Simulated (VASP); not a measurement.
# TiH (P6mm) in VASP: relaxation of cell and atoms with PBE

Aim: the relaxation of cell and atoms of TiH with PBE.

Program: VASP 6.6.1. These are calculated values, not measurements. Logs are shortened: lines on timing, memory, paths and dates and some standing lists are left out, and cuts for length are marked.

## (1) The cell of the first run

The structure is hexagonal, space group P6mm (No. 183). Conventional cell: a = 2.250 Å, b = 2.250 Å, c = 5.459 Å, α = 90.00°, β = 90.00°, γ = 120.00°. Ti (site symmetry 6mm) has 1 H at 2.24 Å and 6 Ti at 2.25 Å within 3.0 Å. H (site symmetry 6mm) has 1 Ti at 2.24 Å and 6 H at 2.25 Å within 3.0 Å.

The cell was generated, and may not be a known phase.

## (2) Relaxation of cell and atoms, PBE

INCAR reads:

```
SYSTEM = TiH
  PREC = Accurate
  ENCUT = 500
  EDIFF = 1E-7
  ISMEAR = 0
  SIGMA = 0.1
  LREAL = .FALSE.
  LASPH = .TRUE.
  NELM = 120
  ALGO = Normal
  ISIF = 3
  LWAVE = .FALSE.
  LCHARG = .FALSE.
  GGA = PE
  IBRION = 2
  NSW = 90
  EDIFFG = -0.04
  GGA_COMPAT = .FALSE.
  NELMIN = 4
```

KPOINTS reads:

```
regular mesh
0
G
  12 12 4
  0 0 0
```

POSCAR reads:

```
TiH
1.0
    2.2502906400      0.0000000000      0.0000000000
   -1.1251453200      1.9488088600      0.0000000000
    0.0000000000      0.0000000000      5.4589447300
Ti H
1 1
Direct
    0.0000000000      0.0000000000      0.4338412700
    0.0000000000      0.0000000000      0.8449620300
```

Potentials or basis: VASP PAW PBE potentials, release 64 (Ti_sv, H).

Launch:

```sh
$ cat potpaw_PBE.64/Ti_sv/POTCAR potpaw_PBE.64/H/POTCAR > POTCAR
$ mpirun -np 1 vasp_std > vasp.out
```

OUTCAR:

```text
SYSTEM = TiH
   PREC = Accurate
   ENCUT = 500
   EDIFF = 1E-7
   ISMEAR = 0
   LREAL = .FALSE.
   LASPH = .TRUE.
   NELM = 120
   ISIF = 3
   GGA = PE
   IBRION = 2
   NSW = 90
   EDIFFG = -0.04
   NELMIN = 4

 ion  position               nearest neighbor table
   1  0.000  0.000  0.434-
   2  0.000  0.000  0.845-

  LATTYP: Found a hexagonal cell.
 ALAT       =     2.2502906400
 C/A-ratio  =     2.4258842982

  Lattice vectors:

 A1 = (   2.2502906400,   0.0000000000,   0.0000000000)
 A2 = (  -1.1251453200,   1.9488088600,   0.0000000000)
 A3 = (   0.0000000000,   0.0000000000,   5.4589447300)

Analysis of symmetry for initial positions (statically):
=====================================================================
 Subroutine PRICEL returns:
 Original cell was already a primitive cell.

 Routine SETGRP: Setting up the symmetry group for a
 hexagonal supercell.

 Subroutine GETGRP returns: Found 12 space group operations
 (whereof 12 operations were pure point group operations)
 out of a pool of 24 trial point group operations.

The static configuration has the point symmetry C_6v.

Analysis of symmetry for dynamics (positions and initial velocities):
=====================================================================
 Subroutine PRICEL returns:
 Original cell was already a primitive cell.

 Routine SETGRP: Setting up the symmetry group for a
 hexagonal supercell.

 Subroutine GETGRP returns: Found 12 space group operations
 (whereof 12 operations were pure point group operations)
 out of a pool of 24 trial point group operations.

The dynamic configuration has the point symmetry C_6v.

 Subroutine INISYM returns: Found 12 space group operations
 (whereof 12 operations are pure point group operations),
 and found     1 'primitive' translations

----------------------------------------------------------------------------------------

                                     Primitive cell

  volume of cell :      23.9396

  direct lattice vectors                    reciprocal lattice vectors
     2.250290640  0.000000000  0.000000000     0.444387041  0.256566978  0.000000000
    -1.125145320  1.948808860  0.000000000     0.000000000  0.513133956  0.000000000
     0.000000000  0.000000000  5.458944730     0.000000000  0.000000000  0.183185588

  length of vectors
     2.250290640  2.250290640  5.458944730     0.513133956  0.513133956  0.183185588

  position of ions in fractional coordinates (direct lattice)
     0.000000000  0.000000000  0.433841270
     0.000000000  0.000000000  0.844962030

  ion indices of the primitive-cell ions
   primitive index   ion index
                 1           1
                 2           2

----------------------------------------------------------------------------------------

 KPOINTS: regular mesh

Automatic generation of k-mesh.
 Grid dimensions read from file:
 generate k-points for:   12   12    4

 Generating k-lattice:

  Cartesian coordinates                     Fractional coordinates (reciprocal lattice)
     0.037032253  0.021380582  0.000000000     0.083333333  0.000000000  0.000000000
     0.000000000  0.042761163  0.000000000     0.000000000  0.083333333  0.000000000
     0.000000000  0.000000000  0.045796397     0.000000000  0.000000000  0.250000000

  Length of vectors
     0.042761163  0.042761163  0.045796397

  Shift w.r.t. Gamma in fractional coordinates (k-lattice)
     0.000000000  0.000000000  0.000000000

 Subroutine IBZKPT returns following result:
 ===========================================

 Found     57 irreducible k-points:

 Following reciprocal coordinates:
            Coordinates               Weight
  0.000000  0.000000  0.000000      1.000000
  0.083333  0.000000  0.000000      6.000000
  0.166667  0.000000  0.000000      6.000000
  0.250000  0.000000  0.000000      6.000000
  0.333333  0.000000  0.000000      6.000000
  0.416667 -0.000000  0.000000      6.000000
[... 16 lines left out ...]
  0.250000  0.000000  0.250000     12.000000
  0.333333  0.000000  0.250000     12.000000
 [... further k-points ...]
   k-points           NKPTS =     57   k-points in BZ     NKDIM =     57   number of bands    NBANDS=     10
   number of dos      NEDOS =    301   number of ions     NIONS =      2
   total plane-waves  NPLWV =  10240
   dimension x,y,z NGX =    16 NGY =   16 NGZ =   40
   dimension x,y,z NGXF=    32 NGYF=   32 NGZF=   80
   ions per type =               1   1
   NGX,Y,Z   is equivalent  to a cutoff of  11.82, 11.82, 12.18 a.u.
   NGXF,Y,Z  is equivalent  to a cutoff of  23.64, 23.64, 24.36 a.u.
 SYSTEM =  TiH
   PREC   = accura    normal or accurate (medium, high low for compatibility)
   ISTART =      0    job   : 0-new  1-cont  2-samecut
   ICHARG =      2    charge: 1-file 2-atom 10-const
   ISPIN  =      1    spin polarized calculation?
   LNONCOLLINEAR =      F non collinear calculations
   LSORBIT =      F    spin-orbit coupling
   LASPH  =      T    aspherical Exc in radial PAW
   ENCUT  =  500.0 eV  36.75 Ry    6.06 a.u.   4.10  4.10  9.95*2*pi/ulx,y,z
   NELM   =    120;   NELMIN=  4; NELMDL= -5     # of ELM steps
   EDIFF  = 0.1E-06   stopping-criterion for ELM
   LREAL  =      F    real-space projection
   EDIFFG = -.4E-01   stopping-criterion for IOM
   NSW    =     90    number of steps for IOM
   IBRION =      2    ionic relax: 0-MD 1-quasi-New 2-CG
   NFREE  =      1    steps in history (QN), initial steepest desc. (CG)
   ISIF   =      3    stress and relaxation
   ISYM   =      2    0-nonsym 1-usesym 2-fastsym
   POTIM  = 0.5000    time-step for ionic-motion
   TEBEG  =    0.0;   TEEND  =   0.0 temperature during run
   PSTRESS=    0.0 pullay stress
   NELECT =      13.0000    total number of electrons
   NUPDOWN=      -1.0000    fix difference up-down
   EMIN   =  10.00;   EMAX   =-10.00  energy-range for DOS
   EFERMI =   0.00;   METHOD = LEGACY
   ISMEAR =     0;   SIGMA  =   0.10  broadening in eV -4-tet -1-fermi 0-gaus
   EFERMI_NEDOS =   21; number of points for ismear=-14 and -15
   IALGO  =     38    algorithm
   IMIX   =      4    mixing-type and parameters
     AMIX     =   0.40;   BMIX     =  1.00
     AMIX_MAG =   1.60;   BMIX_MAG =  1.00
  volume/ion in A,a.u.               =      11.97        80.78
  Fermi-wavevector in a.u.,A,eV,Ry     =   1.335623  2.523961 24.271266  1.783888
  Thomas-Fermi vector in A             =   2.464312
   LORBIT       =      0    0 simple, 1 ext, 2 COOP (PROOUT), +10 PAW based schemes
   GGA     = PE    functional components
   LHFCALC =     F    Hartree Fock is set to
   AEXX    =    0.0000 exact exchange contribution
   IVDW    =     0    specifies the selected vdW correction
   LEPSILON=     F    determine dielectric tensor
   LRPA    =     F    only Hartree local field effects (RPA)
 conjugate gradient relaxation of ions
 non-spin polarized calculation
 Gauss-broadening in eV      SIGMA  =   0.10
  energy-cutoff  :      500.00
  volume of cell :       23.94
 maximum number of plane-waves:       628
   NGX =  9   NGY =  9   NGZ = 19

--------------------------------------- Ionic step        1  -------------------------------------------

 number of electron      13.0000003 magnetization

 Free energy of the ion-electron system (eV)
  ---------------------------------------------------
  ext. energy  EPLUGINS =         0.00000000
  ---------------------------------------------------
  free energy    TOTEN  =        -7.24469012 eV

  energy without entropy =       -7.23098929  energy(sigma->0) =       -7.23783971

------------------------ aborting loop because EDIFF is reached ----------------------------------------

  FORCE on cell =-STRESS in cart. coord.  units (eV):
  Direction    XX          YY          ZZ          XY          YZ          ZX
  --------------------------------------------------------------------------------------
  -------------------------------------------------------------------------------------
  Total        6.6958850      6.6958850     -2.7365125      0.0000000      0.0000000      0.0000000
  in kB      448.1279268    448.1279268   -183.1434820      0.0000000      0.0000000      0.0000000
  external PRESSURE =     237.7041239 kB  Pullay stress =       0.0000000 kB
[... 89 lines left out ...]
  FREE ENERGIE OF THE ION-ELECTRON SYSTEM (eV)
  ---------------------------------------------------
  free  energy   TOTEN  =        -9.0937739060 eV

  energy  without entropy=       -9.0768090295  energy(sigma->0) =       -9.08529147

 E-fermi :   3.0729     XC(G=0):  -8.9853

 val. band max:        3.0456841022   @ k =   0.4167  -0.0000   0.0000
 cond. band min:       3.0745760499   @ k =   0.3333   0.2500   0.2500
 fundamental gap:      0.0288919476
 Fermi energy:         3.0729191266

 k-point     1 :       0.0000    0.0000    0.0000
  band No.  band energies     occupation
      1     -53.8660      2.00000
      2     -30.1536      2.00000
      3     -29.8683      2.00000
      4     -29.8683      2.00000
      5      -2.6441      2.00000
      6       0.6490      2.00000
      7       3.9763      0.00000
      8       3.9763      0.00000
      9       5.5234      0.00000
     10       5.9337      0.00000
[... 287 lines left out ...]
 k-point    24 :       0.3333    0.0000    0.2500
  band No.  band energies     occupation
      1     -53.8107      2.00000
      2     -30.2227      2.00000
      3     -30.1059      2.00000
      4     -29.9510      2.00000
      5      -0.2570      2.00000
      6       1.7396      2.00000
      7       3.1298      0.42130
      8       3.7264      0.00000
      9       5.1479      0.00000
     10       5.6414      0.00000

 [... further k-points ...]

 E-fermi :   4.7093     XC(G=0):  -9.9269

 val. band max:        4.7018858986   @ k =   0.3333   0.0000   0.2500
 cond. band min:       4.7602781649   @ k =   0.3333   0.0000   0.5000
 fundamental gap:      0.0583922663
 Fermi energy:         4.7093253282

 k-point     1 :       0.0000    0.0000    0.0000
  band No.  band energies     occupation
      1     -52.0462      2.00000
      2     -28.3478      2.00000
      3     -27.9739      2.00000
      4     -27.9739      2.00000
      5      -2.0467      2.00000
      6       2.0563      2.00000
      7       5.7208      0.00000
      8       5.7208      0.00000
      9       7.5247      0.00000
     10       7.5247      0.00000
[... 287 lines left out ...]
 k-point    24 :       0.3333    0.0000    0.2500
  band No.  band energies     occupation
      1     -51.9667      2.00000
      2     -28.4447      2.00000
      3     -28.3001      2.00000
      4     -28.0819      2.00000
      5       0.6071      2.00000
      6       3.3057      2.00000
      7       4.7019      1.08379
      8       5.6474      0.00000
      9       7.0235      0.00000
     10       7.6116      0.00000

 [... further k-points ...]

[... ionic steps 4 to 24 ...]

--------------------------------------- Ionic step       25  -------------------------------------------

 number of electron      12.9999997 magnetization

------------------------ aborting loop because EDIFF is reached ----------------------------------------

  FORCE on cell =-STRESS in cart. coord.  units (eV):
  Direction    XX          YY          ZZ          XY          YZ          ZX
  --------------------------------------------------------------------------------------
  -------------------------------------------------------------------------------------
  Total        0.2090492      0.2090492      0.1919435      0.0000000      0.0000000      0.0000000
  in kB       13.6479551     13.6479551     12.5311936      0.0000000      0.0000000      0.0000000
  external PRESSURE =      13.2757013 kB  Pullay stress =       0.0000000 kB
[... 57 lines left out ...]
  energy  without entropy=      -10.2037765769  energy(sigma->0) =      -10.20701010

--------------------------------------- Ionic step       27  -------------------------------------------

 number of electron      13.0000009 magnetization

 Free energy of the ion-electron system (eV)
  ---------------------------------------------------
  ext. energy  EPLUGINS =         0.00000000
  ---------------------------------------------------
  free energy    TOTEN  =       -10.21134667 eV

  energy without entropy =      -10.20476757  energy(sigma->0) =      -10.20805712

 E-fermi :   5.1221     XC(G=0): -10.2289

 val. band max:        5.1107517775   @ k =   0.3333   0.0000   0.2500
 cond. band min:       5.1572461849   @ k =   0.2500   0.2500   0.5000
 fundamental gap:      0.0464944073
 Fermi energy:         5.1221153408

 k-point     1 :       0.0000    0.0000    0.0000
  band No.  band energies     occupation
      1     -51.7133      2.00000
      2     -27.9382      2.00000
      3     -27.6601      2.00000
      4     -27.6601      2.00000
      5      -2.0526      2.00000
      6       2.5329      2.00000
      7       6.0971      0.00000
      8       6.0971      0.00000
      9       7.9291      0.00000
     10       7.9291      0.00000
[... 287 lines left out ...]
 k-point    24 :       0.3333    0.0000    0.2500
  band No.  band energies     occupation
      1     -51.6389      2.00000
      2     -28.0940      2.00000
      3     -27.9227      2.00000
      4     -27.7594      2.00000
      5       0.6985      2.00000
      6       3.8090      2.00000
      7       5.1108      1.12767
      8       6.2126      0.00000
      9       7.3670      0.00000
     10       7.9341      0.00000

 [... further k-points ...]

------------------------ aborting loop because EDIFF is reached ----------------------------------------

  FORCE on cell =-STRESS in cart. coord.  units (eV):
  Direction    XX          YY          ZZ          XY          YZ          ZX
  --------------------------------------------------------------------------------------
  -------------------------------------------------------------------------------------
  Total        0.0336192      0.0336192     -0.0322005      0.0000000      0.0000000      0.0000000
  in kB        2.1573382      2.1573382     -2.0662991      0.0000000      0.0000000      0.0000000
  external PRESSURE =       0.7494591 kB  Pullay stress =       0.0000000 kB
[... 17 lines left out ...]
  FREE ENERGIE OF THE ION-ELECTRON SYSTEM (eV)
  ---------------------------------------------------
  free  energy   TOTEN  =       -10.2113466695 eV

  energy  without entropy=      -10.2047675702  energy(sigma->0) =      -10.20805712

 reached required accuracy - stopping structural energy minimisation
```

Run time: 3.4 min. Hardware: 1 thread of Intel Xeon 8481C, shared host; peak memory 0.15 GiB.

Results:

| Property | Result |
| --- | --- |
| Free energy | -10.2113 eV |
| Relaxed volume | 12.48 Å³/atom |
| Relaxed cell | a = 2.863 Å, b = 2.863 Å, c = 3.516 Å, α = 90.00°, β = 90.00°, γ = 120.00° |
| Space group after relaxing (to 0.1 Å) | P6/mmm (No. 191) |
| Energy gained by relaxing | 1483.3 meV/atom |
| Ionic steps | 27 |
| Pressure after relaxing | 0.1 GPa |
| Largest force after relaxing | 0.008 eV/Å |
| Band gap on the k mesh | zero (an odd number of electrons rules out a gap without spin polarisation) |

Forces on the atoms (eV/Å):
```
Ti   0.000  0.000  0.008
H    0.000  0.000 -0.008
```

Step by step:
| step | energy change (eV) | largest force (eV/Å) | pressure (GPa) | volume (Å³) |
| --- | --- | --- | --- | --- |
| 1 | 0.0000 | 0.6422 | 23.77 | 23.94 |
| 2 | -1.5024 | 0.8126 | -1.27 | 30.17 |
| 3 | -1.8491 | 0.5916 | -6.30 | 33.97 |
| 4 | -1.8908 | 0.3754 | -7.46 | 35.40 |
| 5 | -2.0586 | 1.9270 | -2.51 | 31.90 |
| 6 | -2.0658 | 1.4350 | -3.59 | 32.44 |
| 7 | -2.3436 | 2.0725 | -2.13 | 28.83 |
| 8 | -1.9816 | 0.5931 | 41.84 | 19.13 |
| 9 | -2.2953 | 3.8702 | 4.42 | 26.28 |
| 10 | -2.4871 | 4.2551 | 14.46 | 22.59 |
| 11 | -2.3780 | 3.7665 | 25.13 | 20.85 |
| 12 | -2.4645 | 4.2018 | 18.02 | 21.92 |
| 13 | -2.5076 | 3.7058 | 19.15 | 21.61 |
| 14 | -2.5385 | 2.3565 | 22.95 | 20.90 |
| 15 | -2.5408 | 2.6260 | 22.14 | 21.02 |
| 16 | -2.5846 | 2.4615 | 20.69 | 21.18 |
| 17 | -2.6983 | 2.0091 | 16.66 | 21.67 |
| 18 | -2.8543 | 1.2729 | 9.87 | 22.64 |
| 19 | -2.9497 | 0.3401 | 0.31 | 24.66 |
| 20 | -2.9505 | 0.3933 | 0.93 | 24.49 |
| 21 | -2.9504 | 0.4168 | 1.20 | 24.42 |
| 22 | -2.9541 | 0.3581 | 1.23 | 24.43 |
| 23 | -2.9620 | 0.1721 | 1.23 | 24.49 |
| 24 | -2.9621 | 0.2500 | 1.50 | 24.59 |
| 25 | -2.9648 | 0.0268 | 1.33 | 24.54 |
| 26 | -2.9656 | 0.0221 | 1.01 | 24.65 |
| 27 | -2.9667 | 0.0083 | 0.07 | 24.97 |

Final structure:
```xyz
2
Lattice="2.8634 0.0000 0.0000 -1.4317 2.4797 0.0000 0.0000 0.0000 3.5164" Properties=species:S:1:pos:R:3 pbc="T T T"
Ti    0.0000    0.0000    1.3690
H     0.0000    0.0000    3.1278
```

Caveat: a cell axis changed by over 15 % at a fixed basis, so the end point is rough; an odd number of electrons without spin polarisation forces a metal; a magnetic or distorted state may lie lower.

The gap in the log of VASP goes by the Fermi energy; the results here count the filled bands.